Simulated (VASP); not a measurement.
# TlVSe3 (Pm-3m) in VASP: notebook

The runs below take TlVSe3 through single point, relaxation of cell and atoms, with PBE.

Everything below comes from runs of VASP 6.6.1. Logs are shortened: lines on timing, memory, paths and dates and some standing lists are left out, and cuts for length are marked.

### 1 The cell of the first run

The structure is cubic, space group Pm-3m (No. 221). Conventional cell: a = 4.933 Å, b = 4.933 Å, c = 4.933 Å, α = 90.00°, β = 90.00°, γ = 90.00°. V (site symmetry m-3m) has 6 Se at 2.47 Å within 3.3 Å. Tl (site symmetry m-3m) has 12 Se at 3.49 Å and 8 V at 4.27 Å within 4.6 Å. Se (site symmetry 4/mmm) has 2 V at 2.47 Å within 3.3 Å.

### 2 Single point, PBE

The input, INCAR:

```
SYSTEM = TlVSe3
ALGO = Normal ; EDIFF = 1E-6
ENCUT = 520 ; GGA = PE
ISIF = 2 ; ISMEAR = 0
LASPH = .TRUE. ; LCHARG = .FALSE.
LREAL = .FALSE. ; LWAVE = .FALSE.
NBANDS = 30 ; NELM = 80
PREC = Accurate ; SIGMA = 0.1
```

The input, KPOINTS:

```
k-points
0
G
  8 8 8
  0 0 0
```

The input, POSCAR:

```
TlVSe3
1.0
    4.9332806604      0.0000000000      0.0000000000
    0.0000000000      4.9332806604      0.0000000000
    0.0000000000      0.0000000000      4.9332806604
V Tl Se
1 1 3
Direct
    0.0000000000      0.0000000000      0.0000000000
    0.5000000000      0.5000000000      0.5000000000
    0.5000000000      0.0000000000      0.0000000000
    0.0000000000      0.5000000000      0.0000000000
    0.0000000000      0.0000000000      0.5000000000
```

Potentials or basis: VASP PAW PBE potentials, release 64 (V_sv, Tl_d, Se).

On the command line:

```console
> cat potpaw_PBE.64/V_sv/POTCAR potpaw_PBE.64/Tl_d/POTCAR potpaw_PBE.64/Se/POTCAR > POTCAR
> mpirun -np 1 vasp_std > vasp.out
```

OUTCAR:

```text
SYSTEM = TlVSe3
   EDIFF = 1E-6
   ENCUT = 520
   GGA = PE
   ISIF = 2
   ISMEAR = 0
   LASPH = .TRUE.
   LREAL = .FALSE.
   NELM = 80
   PREC = Accurate

 ion  position               nearest neighbor table
   1  0.000  0.000  0.000-   3 2.47   4 2.47   5 2.47   5 2.47   4 2.47   3 2.47
   2  0.500  0.500  0.500-
   3  0.500  0.000  0.000-   1 2.47   1 2.47
   4  0.000  0.500  0.000-   1 2.47   1 2.47
   5  0.000  0.000  0.500-   1 2.47   1 2.47

  LATTYP: Found a simple cubic cell.
 ALAT       =     4.9332806604

  Lattice vectors:

 A1 = (   4.9332806604,   0.0000000000,   0.0000000000)
 A2 = (   0.0000000000,   4.9332806604,   0.0000000000)
 A3 = (   0.0000000000,   0.0000000000,   4.9332806604)

Analysis of symmetry for initial positions (statically):
=====================================================================
 Subroutine PRICEL returns:
 Original cell was already a primitive cell.

 Routine SETGRP: Setting up the symmetry group for a
 simple cubic supercell.

 Subroutine GETGRP returns: Found 48 space group operations
 (whereof 48 operations were pure point group operations)
 out of a pool of 48 trial point group operations.

The static configuration has the point symmetry O_h .

Analysis of symmetry for dynamics (positions and initial velocities):
=====================================================================
 Subroutine PRICEL returns:
 Original cell was already a primitive cell.

 Routine SETGRP: Setting up the symmetry group for a
 simple cubic supercell.

 Subroutine GETGRP returns: Found 48 space group operations
 (whereof 48 operations were pure point group operations)
 out of a pool of 48 trial point group operations.

The dynamic configuration has the point symmetry O_h .

 Subroutine INISYM returns: Found 48 space group operations
 (whereof 48 operations are pure point group operations),
 and found     1 'primitive' translations

----------------------------------------------------------------------------------------

                                     Primitive cell

  volume of cell :     120.0625

  direct lattice vectors                    reciprocal lattice vectors
     4.933280660  0.000000000  0.000000000     0.202704867  0.000000000  0.000000000
     0.000000000  4.933280660  0.000000000     0.000000000  0.202704867  0.000000000
     0.000000000  0.000000000  4.933280660     0.000000000  0.000000000  0.202704867

  length of vectors
     4.933280660  4.933280660  4.933280660     0.202704867  0.202704867  0.202704867

  position of ions in fractional coordinates (direct lattice)
     0.000000000  0.000000000  0.000000000
     0.500000000  0.500000000  0.500000000
     0.500000000  0.000000000  0.000000000
     0.000000000  0.500000000  0.000000000
     0.000000000  0.000000000  0.500000000

  ion indices of the primitive-cell ions
   primitive index   ion index
                 1           1
                 2           2
                 3           3
                 4           4
                 5           5

----------------------------------------------------------------------------------------

 KPOINTS: k-points

Automatic generation of k-mesh.
 Grid dimensions read from file:
 generate k-points for:    8    8    8

 Generating k-lattice:

  Cartesian coordinates                     Fractional coordinates (reciprocal lattice)
     0.025338108  0.000000000  0.000000000     0.125000000  0.000000000  0.000000000
     0.000000000  0.025338108  0.000000000     0.000000000  0.125000000  0.000000000
     0.000000000  0.000000000  0.025338108     0.000000000  0.000000000  0.125000000

  Length of vectors
     0.025338108  0.025338108  0.025338108

  Shift w.r.t. Gamma in fractional coordinates (k-lattice)
     0.000000000  0.000000000  0.000000000

 Subroutine IBZKPT returns following result:
 ===========================================

 Found     35 irreducible k-points:

 Following reciprocal coordinates:
            Coordinates               Weight
  0.000000  0.000000  0.000000      1.000000
  0.125000  0.000000  0.000000      6.000000
  0.250000  0.000000  0.000000      6.000000
  0.375000  0.000000  0.000000      6.000000
  0.500000  0.000000  0.000000      3.000000
  0.125000  0.125000  0.000000     12.000000
[... 16 lines left out ...]
  0.375000  0.375000  0.125000     24.000000
  0.500000  0.375000  0.125000     24.000000
 [... further k-points ...]
   k-points           NKPTS =     35   k-points in BZ     NKDIM =     35   number of bands    NBANDS=     30
   number of dos      NEDOS =    301   number of ions     NIONS =      5
   total plane-waves  NPLWV =  64000
   dimension x,y,z NGX =    40 NGY =   40 NGZ =   40
   dimension x,y,z NGXF=    80 NGYF=   80 NGZF=   80
   ions per type =               1   1   3
   NGX,Y,Z   is equivalent  to a cutoff of  13.48, 13.48, 13.48 a.u.
   NGXF,Y,Z  is equivalent  to a cutoff of  26.96, 26.96, 26.96 a.u.
 SYSTEM =  TlVSe3
   PREC   = accura    normal or accurate (medium, high low for compatibility)
   ISTART =      0    job   : 0-new  1-cont  2-samecut
   ICHARG =      2    charge: 1-file 2-atom 10-const
   ISPIN  =      1    spin polarized calculation?
   LNONCOLLINEAR =      F non collinear calculations
   LSORBIT =      F    spin-orbit coupling
   LASPH  =      T    aspherical Exc in radial PAW
   ENCUT  =  520.0 eV  38.22 Ry    6.18 a.u.   9.17  9.17  9.17*2*pi/ulx,y,z
   NELM   =     80;   NELMIN=  2; NELMDL= -5     # of ELM steps
   EDIFF  = 0.1E-05   stopping-criterion for ELM
   LREAL  =      F    real-space projection
   EDIFFG = 0.1E-04   stopping-criterion for IOM
   NSW    =      0    number of steps for IOM
   IBRION =     -1    ionic relax: 0-MD 1-quasi-New 2-CG
   NFREE  =      0    steps in history (QN), initial steepest desc. (CG)
   ISIF   =      2    stress and relaxation
   ISYM   =      2    0-nonsym 1-usesym 2-fastsym
   POTIM  = 0.5000    time-step for ionic-motion
   TEBEG  =    0.0;   TEEND  =   0.0 temperature during run
   PSTRESS=    0.0 pullay stress
   NELECT =      44.0000    total number of electrons
   NUPDOWN=      -1.0000    fix difference up-down
   EMIN   =  10.00;   EMAX   =-10.00  energy-range for DOS
   EFERMI =   0.00;   METHOD = LEGACY
   ISMEAR =     0;   SIGMA  =   0.10  broadening in eV -4-tet -1-fermi 0-gaus
   EFERMI_NEDOS =   21; number of points for ismear=-14 and -15
   IALGO  =     38    algorithm
   IMIX   =      4    mixing-type and parameters
     AMIX     =   0.40;   BMIX     =  1.00
     AMIX_MAG =   1.60;   BMIX_MAG =  1.00
  volume/ion in A,a.u.               =      24.01       162.04
  Fermi-wavevector in a.u.,A,eV,Ry     =   1.171539  2.213887 18.674030  1.372502
  Thomas-Fermi vector in A             =   2.307981
   LORBIT       =      0    0 simple, 1 ext, 2 COOP (PROOUT), +10 PAW based schemes
   GGA     = PE    functional components
   LHFCALC =     F    Hartree Fock is set to
   AEXX    =    0.0000 exact exchange contribution
   IVDW    =     0    specifies the selected vdW correction
   LEPSILON=     F    determine dielectric tensor
   LRPA    =     F    only Hartree local field effects (RPA)
 non-spin polarized calculation
 Gauss-broadening in eV      SIGMA  =   0.10
  energy-cutoff  :      520.00
  volume of cell :      120.06
 maximum number of plane-waves:      3256
 NGX is ok and might be reduce to    40
   NGX = 19   NGY = 19   NGZ = 19

 number of electron      44.0000005 magnetization

 Free energy of the ion-electron system (eV)
  ---------------------------------------------------
  ext. energy  EPLUGINS =         0.00000000
  ---------------------------------------------------
  free energy    TOTEN  =       -23.18537358 eV

  energy without entropy =      -23.16461811  energy(sigma->0) =      -23.17499584

 E-fermi :   4.5555     XC(G=0):  -9.8606

 val. band max:        4.5330266149   @ k =   0.5000   0.1250   0.0000
 cond. band min:       4.5860329134   @ k =   0.5000   0.3750   0.3750
 fundamental gap:      0.0530062984
 Fermi energy:         4.5555055548

 k-point     1 :       0.0000    0.0000    0.0000
  band No.  band energies     occupation
      1     -60.5869      2.00000
      2     -34.4269      2.00000
      3     -34.4269      2.00000
      4     -34.4269      2.00000
      5      -9.3209      2.00000
      6      -7.6614      2.00000
[... 22 lines left out ...]
     29      10.1857      0.00000
     30      10.2370      0.00000

 k-point     2 :       0.1250    0.0000    0.0000
  band No.  band energies     occupation
      1     -60.5869      2.00000
      2     -34.4269      2.00000
      3     -34.4269      2.00000
      4     -34.4269      2.00000
      5      -9.2645      2.00000
      6      -7.7001      2.00000
[... 22 lines left out ...]
     29       9.5663      0.00000
     30       9.8582      0.00000

 k-point     3 :       0.2500    0.0000    0.0000
  band No.  band energies     occupation
      1     -60.5869      2.00000
      2     -34.4271      2.00000
      3     -34.4268      2.00000
      4     -34.4268      2.00000
      5      -9.1087      2.00000
      6      -7.8163      2.00000
[... 22 lines left out ...]
     29       9.3135      0.00000
     30       9.3135      0.00000

 k-point     4 :       0.3750    0.0000    0.0000
  band No.  band energies     occupation
      1     -60.5869      2.00000
      2     -34.4272      2.00000
      3     -34.4268      2.00000
      4     -34.4268      2.00000
      5      -8.9035      2.00000
      6      -7.9865      2.00000
[... 22 lines left out ...]
     29       8.9120      0.00000
     30       8.9120      0.00000

 k-point     5 :       0.5000    0.0000    0.0000
  band No.  band energies     occupation
      1     -60.5869      2.00000
      2     -34.4272      2.00000
      3     -34.4268      2.00000
      4     -34.4268      2.00000
      5      -8.7855      2.00000
      6      -8.0913      2.00000
[... 22 lines left out ...]
     29       8.7690      0.00000
     30       8.7690      0.00000
[... 526 lines left out ...]
     29       8.7197      0.00000
     30       9.3024      0.00000

 k-point    22 :       0.5000    0.2500    0.1250
  band No.  band energies     occupation
      1     -60.5870      2.00000
      2     -34.4272      2.00000
      3     -34.4269      2.00000
      4     -34.4268      2.00000
      5      -8.5473      2.00000
      6      -8.0270      2.00000
[... 22 lines left out ...]
     29       8.3458      0.00000
     30       9.1573      0.00000

 k-point    23 :       0.3750    0.3750    0.1250
  band No.  band energies     occupation
      1     -60.5870      2.00000
      2     -34.4271      2.00000
      3     -34.4271      2.00000
      4     -34.4268      2.00000
      5      -8.4759      2.00000
      6      -7.9327      2.00000
[... 22 lines left out ...]
     29       8.7393      0.00000
     30       9.3788      0.00000

 k-point    24 :       0.5000    0.3750    0.1250
  band No.  band energies     occupation
      1     -60.5870      2.00000
      2     -34.4271      2.00000
      3     -34.4271      2.00000
      4     -34.4268      2.00000
      5      -8.3623      2.00000
      6      -7.9919      2.00000
[... 22 lines left out ...]
     29       9.0009      0.00000
     30       9.1943      0.00000

 [... further k-points ...]
[... 5 lines left out ...]
  --------------------------------------------------------------------------------------
  -------------------------------------------------------------------------------------
  Total        0.0453788      0.0453788      0.0453788      0.0000000      0.0000000     -0.0000000
  in kB        0.6055579      0.6055579      0.6055579      0.0000000      0.0000000     -0.0000000
  external PRESSURE =       0.6055579 kB  Pullay stress =       0.0000000 kB

 VOLUME and BASIS-vectors are now :
 -----------------------------------------------------------------------------
  energy-cutoff  :      520.00
  volume of cell :      120.06
      direct lattice vectors                 reciprocal lattice vectors
     4.933280660  0.000000000  0.000000000     0.202704867  0.000000000  0.000000000
     0.000000000  4.933280660  0.000000000     0.000000000  0.202704867  0.000000000
     0.000000000  0.000000000  4.933280660     0.000000000  0.000000000  0.202704867

 POSITION                                       TOTAL-FORCE (eV/Angst)
 -----------------------------------------------------------------------------------
      0.00000      0.00000      0.00000         0.000000      0.000000      0.000000
      2.46664      2.46664      2.46664         0.000000      0.000000      0.000000
      2.46664      0.00000      0.00000         0.000000      0.000000      0.000000
      0.00000      2.46664      0.00000         0.000000      0.000000      0.000000
      0.00000      0.00000      2.46664         0.000000      0.000000      0.000000
 -----------------------------------------------------------------------------------
    total drift:                               -0.000000      0.000000     -0.000000

  FREE ENERGIE OF THE ION-ELECTRON SYSTEM (eV)
  ---------------------------------------------------
  free  energy   TOTEN  =       -23.1853735753 eV

  energy  without entropy=      -23.1646181059  energy(sigma->0) =      -23.17499584
```

It took 2.3 min on 1 thread of Oxide Virtual Turin-like, shared host; peak memory 0.28 GiB.

What came out:

```yaml
Free_energy: -23.1854 eV
Pressure: 0.1 GPa
Band_gap_on_the_k_mesh: zero (band 22 reaches 5.00 eV, above the bottom of band 23 at 3.85 eV)
```

Caveat: spin-orbit coupling is left out, which moves the levels of the heavy elements; the run has no spin polarisation.

[end of part 1 of 2]
